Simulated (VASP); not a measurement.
A run of VASP 6.6.1:

Contents of INCAR:

```
PREC = Accurate
ENCUT = 520
EDIFF = 1E-6
ISMEAR = 0
SIGMA = 0.1
LREAL = False
LASPH = True
NELM = 100
ALGO = Normal
ISIF = 2
LWAVE = False
LCHARG = True
GGA = PS
LELF = True
LVHAR = True
NBANDS = 32
```

File KPOINTS:

```
regular mesh
0
Gamma
  12 12 6
```

File POSCAR:

```
NbAs2
1.0
    4.6665805638     -1.6807068153      0.0010546989
    4.6665805638      1.6807068153      0.0010546989
   -3.8151534235      0.0000000000      6.7721311876
Nb As
2 4
Direct
    0.1568274711      0.1568274711      0.1956157925
    0.8431725289      0.8431725289      0.8043842075
    0.4051883959      0.4051883959      0.1082157617
    0.5948116041      0.5948116041      0.8917842383
    0.8588087624      0.8588087624      0.4717051597
    0.1411912376      0.1411912376      0.5282948403
```

Potentials or basis: VASP PAW PBE potentials, release 64 (Nb_sv, As).

The run is started by

```bash
$ cat potpaw_PBE.64/Nb_sv/POTCAR potpaw_PBE.64/As/POTCAR > POTCAR
$ mpirun -np 1 vasp_std > vasp.out
```

Hardware: 1 thread of AMD EPYC 9R45 96-Core Processor (Zen 5), with other jobs on the host.

Question: Estimate the wall time of this run.

Answer: Run time: 12 min on 1 thread of AMD EPYC 9R45 96-Core Processor (Zen 5), on a shared host, peak memory 0.76 GiB. Counts: scf iterations 13, k points 242.
